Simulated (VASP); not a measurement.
# B3F2 (Pm-3m) in VASP: further runs, part 2 of 2

VASP 6.6.1. The steps go on from the part before.

### 4 Single point, PBE

INCAR reads:

```
  PREC = Accurate
  ENCUT = 520
  EDIFF = 1E-7
  ISMEAR = 0
  SIGMA = 0.1
  LREAL = False
  LASPH = True
  NELM = 100
  ALGO = Normal
  ISIF = 2
  LWAVE = False
  LCHARG = False
  GGA = PE
  NBANDS = 20
```

KPOINTS reads:

```
Automatic mesh
0
Gamma
  6 6 6
```

POSCAR reads:

```
B3F2
1.0
    3.7021922600      0.0000000000      0.0000000000
    0.0000000000      3.7021922600      0.0000000000
    0.0000000000      0.0000000000      3.7021922600
B F
3 2
Direct
    0.0000000000      0.5000000000      0.5000000000
    0.5000000000      0.0000000000      0.5000000000
    0.5000000000      0.5000000000      0.0000000000
    0.0000000000      0.0000000000      0.0000000000
    0.5000000000      0.5000000000      0.5000000000
```

Launch:

```console
> cat potpaw_PBE.64/B/POTCAR potpaw_PBE.64/F/POTCAR > POTCAR
> mpirun -np 1 vasp_std > vasp.out
```

Run time: 14 s. Hardware: 1 thread of AMD EPYC 7R43 (Zen 3), shared host; peak memory 0.12 GiB.

The run converged. Its results:

| Quantity | Value |
| --- | --- |
| Free energy | -12.6502 eV |
| Pressure | 28.2 GPa |
| Band gap on the k mesh | zero (an odd number of electrons rules out a gap without spin polarisation) |

Levels at points of the mesh, in eV from the Fermi level:
| k point | band 7 | band 8 | band 9 | band 10 | band 11 | band 12 | band 13 | band 14 | band 15 | band 16 |
| --- | --- | --- | --- | --- | --- | --- | --- | --- | --- | --- |
| (0.00, 0.00, 0.00) | -4.18 | -4.18 | -4.18 | -2.34 | -2.34 | 2.21 | 2.21 | 2.21 | 3.47 | 3.47 |
| (0.50, 0.00, 0.00) | -4.16 | -4.16 | -2.38 | -2.13 | -1.68 | 1.68 | 2.04 | 2.04 | 2.13 | 2.13 |
| (0.50, 0.50, 0.00) | -4.87 | -4.13 | -3.88 | -2.40 | -0.24 | -0.24 | 1.42 | 1.42 | 2.97 | 3.47 |
| (0.50, 0.50, 0.50) | -5.53 | -5.53 | -0.71 | -0.71 | -0.71 | 0.01 | 0.01 | 0.01 | 0.93 | 4.90 |

Caveat: the cell stands under pressure; an odd number of electrons without spin polarisation forces a metal; a magnetic or distorted state may lie lower.

### 5 Single point, PBE, collinear spin

This run uses another cell than the first one, of 14.23 Å³/atom.

INCAR reads:

```
SYSTEM = B3F2
PREC     = Accurate       ! precision mode
ENCUT    = 520            ! plane-wave cutoff, eV
EDIFF    = 1E-6           ! SCF threshold, eV
ISMEAR   = 0              ! smearing method
SIGMA    = 0.1            ! smearing width, eV
LREAL    = .FALSE.        ! projectors in reciprocal space
LASPH    = .TRUE.         ! aspherical terms in the spheres
NELM     = 150            ! most SCF steps
ALGO     = Normal         ! electronic algorithm
ISIF     = 2              ! what is computed and relaxed
LWAVE    = .FALSE.        ! write WAVECAR
LCHARG   = .FALSE.        ! write CHGCAR
ISPIN    = 2              ! spin polarisation
MAGMOM   = 0 0 0 1 1      ! initial moments
LORBIT   = 11             ! projections on sites
GGA      = PE             ! functional
NBANDS   = 24             ! bands
```

KPOINTS reads:

```
regular mesh
0
G
  4 4 4
  0 0 0
```

Changes to POSCAR since step 4:

```diff
@@ -2,5 +2,5 @@
 1.0
-    3.7021922600      0.0000000000      0.0000000000
-    0.0000000000      3.7021922600      0.0000000000
-    0.0000000000      0.0000000000      3.7021922600
+    4.1436506985      0.0000000000      0.0000000000
+    0.0000000000      4.1436506985      0.0000000000
+    0.0000000000      0.0000000000      4.1436506985
 B F
```

Potentials or basis: VASP PAW PBE potentials, release 64 (B, F).

Launch:

```console
> cat potpaw_PBE.64/B/POTCAR potpaw_PBE.64/F/POTCAR > POTCAR
> mpirun -np 1 vasp_std > vasp.out
```

OUTCAR:

```text
SYSTEM = B3F2
   PREC = Accurate
   ENCUT = 520
   EDIFF = 1E-6
   ISMEAR = 0
   LREAL = .FALSE.
   LASPH = .TRUE.
   NELM = 150
   ISIF = 2
   ISPIN = 2
   LORBIT = 11
   GGA = PE

 ion  position               nearest neighbor table
   1  0.000  0.500  0.500-
   2  0.500  0.000  0.500-
   3  0.500  0.500  0.000-
   4  0.000  0.000  0.000-
   5  0.500  0.500  0.500-

  LATTYP: Found a simple cubic cell.
 ALAT       =     4.1436506985

  Lattice vectors:

 A1 = (   4.1436506985,   0.0000000000,   0.0000000000)
 A2 = (   0.0000000000,   4.1436506985,   0.0000000000)
 A3 = (   0.0000000000,   0.0000000000,   4.1436506985)

Analysis of symmetry for initial positions (statically):
=====================================================================
 Subroutine PRICEL returns:
 Original cell was already a primitive cell.

 Routine SETGRP: Setting up the symmetry group for a
 simple cubic supercell.

 Subroutine GETGRP returns: Found 48 space group operations
 (whereof 48 operations were pure point group operations)
 out of a pool of 48 trial point group operations.

The static configuration has the point symmetry O_h .

Analysis of symmetry for dynamics (positions and initial velocities):
=====================================================================
 Subroutine PRICEL returns:
 Original cell was already a primitive cell.

 Routine SETGRP: Setting up the symmetry group for a
 simple cubic supercell.

 Subroutine GETGRP returns: Found 48 space group operations
 (whereof 48 operations were pure point group operations)
 out of a pool of 48 trial point group operations.

The dynamic configuration has the point symmetry O_h .

Analysis of structural, dynamic, and magnetic symmetry:
[... 150 lines left out ...]

 E-fermi :   0.7862     XC(G=0):  -9.0630

 val. band max:        0.7827092857   @ k =   0.5000   0.2500   0.2500
 cond. band min:       0.8110284189   @ k =   0.5000   0.2500   0.0000
 fundamental gap:      0.0283191333
 Fermi energy:         0.7862003777

 spin component 1

 k-point     1 :       0.0000    0.0000    0.0000
  band No.  band energies     occupation
      1     -24.4062      1.00000
      2     -20.5043      1.00000
      3      -6.8958      1.00000
      4      -6.8958      1.00000
      5      -6.8958      1.00000
      6      -5.9796      1.00000
[... 249 lines left out ...]
     22      16.4871      0.00000
     23      16.4871      0.00000
 Fermi energy:         0.7862003777

 spin component 2

 k-point     1 :       0.0000    0.0000    0.0000
  band No.  band energies     occupation
      1     -24.3981      1.00000
      2     -20.4942      1.00000
      3      -6.8794      1.00000
      4      -6.8794      1.00000
      5      -6.8794      1.00000
      6      -5.8799      1.00000
[... 249 lines left out ...]
     22      16.5662      0.00000
     23      16.5662      0.00000
 [bands above 23 left out]

------------------------ aborting loop because EDIFF is reached ----------------------------------------

  FORCE on cell =-STRESS in cart. coord.  units (eV):
  Direction    XX          YY          ZZ          XY          YZ          ZX
  --------------------------------------------------------------------------------------
  -------------------------------------------------------------------------------------
  Total        0.1948512      0.1948512      0.1948512      0.0000000      0.0000000     -0.0000000
  in kB        4.3879754      4.3879754      4.3879754      0.0000000      0.0000000     -0.0000000
  external PRESSURE =       4.3879754 kB  Pullay stress =       0.0000000 kB

 VOLUME and BASIS-vectors are now :
 -----------------------------------------------------------------------------
  energy-cutoff  :      520.00
  volume of cell :       71.15
      direct lattice vectors                 reciprocal lattice vectors
     4.143650699  0.000000000  0.000000000     0.241333083  0.000000000  0.000000000
     0.000000000  4.143650699  0.000000000     0.000000000  0.241333083  0.000000000
     0.000000000  0.000000000  4.143650699     0.000000000  0.000000000  0.241333083

 POSITION                                       TOTAL-FORCE (eV/Angst)
 -----------------------------------------------------------------------------------
      0.00000      2.07183      2.07183         0.000000      0.000000      0.000000
      2.07183      0.00000      2.07183         0.000000      0.000000      0.000000
      2.07183      2.07183      0.00000         0.000000      0.000000      0.000000
      0.00000      0.00000      0.00000         0.000000      0.000000      0.000000
      2.07183      2.07183      2.07183         0.000000      0.000000      0.000000
 -----------------------------------------------------------------------------------
    total drift:                                0.000000      0.000000     -0.000000

  FREE ENERGIE OF THE ION-ELECTRON SYSTEM (eV)
  ---------------------------------------------------
  free  energy   TOTEN  =       -13.9243386220 eV

  energy  without entropy=      -13.9048766605  energy(sigma->0) =      -13.91460764

 total charge

# of ion       s       p       d       tot
------------------------------------------
    1        0.997   0.296   0.000   1.293
    2        0.997   0.296   0.000   1.293
    3        0.997   0.296   0.000   1.293
    4        1.753   4.182   0.000   5.936
    5        1.776   4.259   0.000   6.035
--------------------------------------------------
tot          6.519   9.330   0.000  15.849

 magnetization (x)

# of ion       s       p       d       tot
------------------------------------------
    1        0.006   0.026   0.000   0.032
    2        0.006   0.026   0.000   0.032
    3        0.006   0.026   0.000   0.032
    4        0.001   0.004   0.000   0.005
    5        0.000   0.004   0.000   0.004
--------------------------------------------------
tot          0.020   0.086   0.000   0.106
```

OSZICAR:

```text
N       E                     dE             d eps       ncg     rms          rms(c)
DAV:   1     0.829657816131E+02    0.82966E+02   -0.10035E+04   960   0.814E+02
DAV:   2    -0.107027733886E+02   -0.93669E+02   -0.86733E+02  1192   0.180E+02
DAV:   3    -0.153680083157E+02   -0.46652E+01   -0.46379E+01  1208   0.373E+01
DAV:   4    -0.153872014712E+02   -0.19193E-01   -0.19192E-01  1096   0.267E+00
DAV:   5    -0.153872799214E+02   -0.78450E-04   -0.78450E-04  1232   0.155E-01    0.124E+01
DAV:   6    -0.142338846763E+02    0.11534E+01   -0.75374E+00  1024   0.189E+01    0.600E+00
DAV:   7    -0.140345782896E+02    0.19931E+00   -0.33549E+00  1168   0.779E+00    0.175E+00
DAV:   8    -0.139493329776E+02    0.85245E-01   -0.15434E-01  1136   0.228E+00    0.807E-01
DAV:   9    -0.139331533630E+02    0.16180E-01   -0.13417E-01  1088   0.173E+00    0.888E-01
DAV:  10    -0.139238427559E+02    0.93106E-02   -0.45313E-02  1168   0.907E-01    0.163E-01
DAV:  11    -0.139248051996E+02   -0.96244E-03   -0.73114E-03  1056   0.461E-01    0.226E-01
DAV:  12    -0.139243696941E+02    0.43551E-03   -0.12899E-03  1128   0.186E-01    0.777E-02
DAV:  13    -0.139243358539E+02    0.33840E-04   -0.26311E-04  1008   0.835E-02    0.240E-02
DAV:  14    -0.139243383257E+02   -0.24718E-05   -0.28793E-05  1200   0.275E-02    0.655E-03
DAV:  15    -0.139243386220E+02   -0.29628E-06   -0.38477E-06  1000   0.116E-02
   1 F= -.13924339E+02 E0= -.13914608E+02  d E =-.194620E-01  mag=     0.2237
```

stdout:

```text
POSCAR found type information on POSCAR B F
 POSCAR found :  2 types and       5 ions
 scaLAPACK will be used
 LDA part: xc-table for (Slater+PW92), standard interpolation
 POSCAR, INCAR and KPOINTS ok, starting setup
 FFT: planning ... GRIDC
 FFT: planning ... GRID_SOFT
 FFT: planning ... GRID
 WAVECAR not read
 entering main loop
```

Wall time 35 s (1 thread of AMD EPYC (Zen 3), shared host); peak memory 0.17 GiB.

What came out:

```
Free energy                                           : -13.9243 eV
Pressure                                              : 0.4 GPa
Net moment                                            : 0.22 μB per cell
Site moments                                          : B +0.03; F +0.01, +0.00 μB
Valence electrons inside the program's atomic spheres : B 1.29; F 5.94, 6.04
```

Levels at points of the mesh, in eV from the Fermi level:
Spin up:
| k point | band 7 | band 8 | band 9 | band 10 | band 11 | band 12 | band 13 | band 14 | band 15 | band 16 |
| --- | --- | --- | --- | --- | --- | --- | --- | --- | --- | --- |
| (0.00, 0.00, 0.00) | -3.12 | -3.12 | -2.97 | -2.97 | -2.97 | 1.59 | 1.59 | 1.59 | 2.68 | 2.68 |
| (0.50, 0.00, 0.00) | -2.93 | -2.93 | -2.84 | -2.41 | -2.10 | 1.66 | 1.72 | 1.72 | 1.74 | 1.74 |
| (0.50, 0.50, 0.00) | -3.54 | -3.54 | -2.77 | -1.40 | -1.19 | -1.19 | 1.43 | 1.43 | 1.88 | 2.35 |
| (0.50, 0.50, 0.50) | -3.74 | -3.74 | -1.71 | -1.71 | -1.71 | 0.06 | 0.06 | 0.06 | 0.24 | 3.87 |
Spin down:
```tsv
k point	band 8	band 9	band 10	band 11	band 12	band 13	band 14	band 15
(0.00, 0.00, 0.00)	-3.01	-2.96	-2.96	-2.96	1.69	1.69	1.69	2.80
(0.50, 0.00, 0.00)	-2.91	-2.74	-2.34	-2.08	1.78	1.83	1.83	1.85
(0.50, 0.50, 0.00)	-3.51	-2.76	-1.29	-1.13	-1.13	1.55	1.55	1.93
(0.50, 0.50, 0.50)	-3.70	-1.63	-1.63	-1.63	0.14	0.14	0.14	0.29
```

Caveat: the k points lie up to 0.38 Å⁻¹ apart; a moment this small can come from the mesh or the smearing.

### 6 Single point, PBE

This run uses another cell than the first one, of 14.35 Å³/atom.

INCAR reads:

```
PREC = Accurate ; ENCUT = 520
EDIFF = 1E-6 ; ISMEAR = 0
SIGMA = 0.1 ; LREAL = F
LASPH = T ; NELM = 60
ALGO = Normal ; ISIF = 2
LWAVE = F ; LCHARG = T
GGA = PE ; LELF = T
LVHAR = T ; NBANDS = 20
```

KPOINTS reads:

```
Automatic mesh
0
Gamma
  10 10 10
```

Changes to POSCAR since step 5:

```diff
@@ -2,5 +2,5 @@
 1.0
-    4.1436506985      0.0000000000      0.0000000000
-    0.0000000000      4.1436506985      0.0000000000
-    0.0000000000      0.0000000000      4.1436506985
+    4.1550902172      0.0000000000      0.0000000000
+    0.0000000000      4.1550902172      0.0000000000
+    0.0000000000      0.0000000000      4.1550902172
 B F
```

Potentials or basis: VASP PAW PBE potentials, release 64 (B, F).

Launch:

```console
> cat potpaw_PBE.64/B/POTCAR potpaw_PBE.64/F/POTCAR > POTCAR
> mpirun -np 1 vasp_std > vasp.out
```

It took 34 s on 1 thread of Intel Xeon 8481C, shared host; peak memory 0.21 GiB.

It converged, with:

```
Free energy            : -14.0226 eV
Pressure               : -0.2 GPa
Band gap on the k mesh : zero (an odd number of electrons rules out a gap without spin polarisation)
```

Levels at points of the mesh, in eV from the Fermi level:
| k point | band 7 | band 8 | band 9 | band 10 | band 11 | band 12 | band 13 | band 14 | band 15 | band 16 |
| --- | --- | --- | --- | --- | --- | --- | --- | --- | --- | --- |
| (0.00, 0.00, 0.00) | -3.13 | -3.13 | -2.93 | -2.93 | -2.93 | 1.59 | 1.59 | 1.59 | 2.68 | 2.68 |
| (0.50, 0.00, 0.00) | -2.88 | -2.88 | -2.86 | -2.44 | -2.07 | 1.68 | 1.72 | 1.72 | 1.75 | 1.75 |
| (0.50, 0.50, 0.00) | -3.51 | -3.51 | -2.72 | -1.36 | -1.21 | -1.21 | 1.45 | 1.45 | 1.83 | 2.35 |
| (0.50, 0.50, 0.50) | -3.68 | -3.68 | -1.74 | -1.74 | -1.74 | 0.09 | 0.09 | 0.09 | 0.21 | 3.81 |

Caveat: an odd number of electrons without spin polarisation forces a metal; a magnetic or distorted state may lie lower.

### 7 Overview

| spin | cell | k mesh | gap on the mesh (eV) | pressure (GPa) | moment (μB) |
| --- | --- | --- | --- | --- | --- |
| collinear | a = 3.702 Å, 5 atoms | 6 × 6 × 6 | none | 28.2 | 0.00 |
| off | a = 4.144 Å, 5 atoms | 6 × 6 × 6 | none | 0.1 | - |
| off | a = 3.702 Å, 5 atoms | 6 × 6 × 6 | none | 28.2 | - |
| collinear | a = 4.144 Å, 5 atoms | 4 × 4 × 4 | none | 0.4 | 0.22 |
| off | a = 4.155 Å, 5 atoms | 10 × 10 × 10 | none | -0.2 | - |

Alike in all rows: task single point; level PBE; potentials or basis VASP PAW PBE potentials, release 64 (B, F); cutoff (eV) 520; smearing gaussian 0.1 eV.

Caveats: some runs use coarse meshes; an odd number of electrons without spin polarisation forces a metal (at least some runs); a magnetic or distorted state may lie lower (at least some runs); the cell stands under pressure (at least some runs); a moment this small can come from the mesh or the smearing (at least some runs).

Absolute energies hang on the potentials; compare differences alone.

The gap in the log of VASP goes by the Fermi energy; the results here count the filled bands.